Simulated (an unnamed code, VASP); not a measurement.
## One calculation of MoSeS, two programs

```
S Mo Se
1.0
     3.12578    0.00000    0.00000
    -1.56289    2.70701    0.00000
     0.00000    0.00000   25.03026
S Mo Se
1 1 1
Direct
  0.66667 0.33333 0.57702
  0.00000 0.00000 0.64034
  0.66667 0.33333 0.70927
```

Alike in both runs: task single point; functional PBEsol; dispersion D3(BJ); k mesh 12 × 12 × 1; occupations gaussian, width 0.04 eV; no spin polarisation.

|  | VASP | unnamed code |
| --- | --- | --- |
| version | VASP 6.6.1 | unnamed code |
| potentials or method | VASP PAW PBE potentials, release 64 (S, Mo_sv, Se), cutoff 400 eV | scalar-relativistic, plane waves, PAW |
| valence electrons in the cell | 26 | 36 |

|  | VASP | unnamed code | unnamed code less VASP |
| --- | --- | --- | --- |
| gap on the k mesh at the Fermi level (eV) | 1.57 | 1.57 | -0.003 |
| least direct gap on the mesh (eV) | 2.02 | 2.02 | -0.003 |
| rms of the force components (eV/Å) | 0.278 | 0.270 | -0.0076 |

VASP's potentials were made for PBE, not for PBEsol, and the unnamed code warns of the same on its side. Atom by atom the forces differ by 0.024 eV/Å (rms over components). VASP's potentials hold 26 valence electrons a cell and the unnamed code's 36, so a difference there can come from the potentials and not from the codes.

Cost of the runs:

|  | VASP | unnamed code |
| --- | --- | --- |
| wall time | not given | 8 s |
| run on | 1 core | 2 threads |
| processor | Intel Xeon 6975P-C (Granite Rapids) | Intel Xeon Platinum 8375C (Ice Lake) |
| launch command | `mpirun -np 1 vasp_std > vasp.out` | `dft run input.yaml --threads 2 --pin off --max-ram 5120MiB --backend cpu --events-out ev --progress --plain --runs-dir out` |

Each run was timed once on a host shared with other jobs, which can slow it. A time includes anything else that the run computed. The unnamed code was a development build. These times show the scale of the cost.
